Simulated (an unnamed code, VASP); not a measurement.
# One calculation of TiAl3, two programs

```
Ti Al
1.0
    -1.89246    1.89246    4.23239
     1.89246   -1.89246    4.23239
     1.89246    1.89246   -4.23239
Ti Al
1 3
Direct
  0.00000 0.00000 0.00000
  0.50000 0.50000 0.00000
  0.75000 0.25000 0.50000
  0.25000 0.75000 0.50000
```

Alike in both runs: functional LDA; k mesh 16 × 16 × 16; occupations fermi-dirac, width 0.15 eV; no spin polarisation.

The unnamed code relaxed the structure, and its values are those at the end. VASP's run is a single point on that final structure, the one shown.

|  | VASP | unnamed code |
| --- | --- | --- |
| version | VASP 6.6.1 | unnamed code |
| potentials or method | VASP PAW LDA potentials, release 64 (Ti_sv, Al) | scalar-relativistic, plane waves, PAW |
| plane-wave cutoff (eV) | 520 | 420 |
| valence electrons in the cell | 21 | 21 |

VASP gave:

| Quantity | Value |
| --- | --- |
| gap on the k mesh at the Fermi level (eV) | none |
| pressure (GPa) | 0.2 |

**Question.** Which values does the unnamed code return?

**Answer.** gap on the k mesh at the Fermi level (eV): none; pressure (GPa): 0.0.

The unnamed code warns that its potentials were made for another functional, while VASP's fit it. LDA's correlation is that of Perdew and Zunger in VASP and of Perdew and Wang (1992) in the unnamed code. A gap of «none» marks a metal or a gap that the smearing closes.

Run times:

- unnamed code: 10 s of wall time on 4 threads of an Intel Xeon 6975P-C (Granite Rapids), started by `dft run input.yaml --threads 4 --pin off --max-ram 10240MiB --backend cpu --events-out ev --progress --plain --runs-dir out`.

Each time is that of a single run on a shared host, so it is rough. The unnamed code's time covers its whole relaxation, of 4 steps. The unnamed code was a development build.
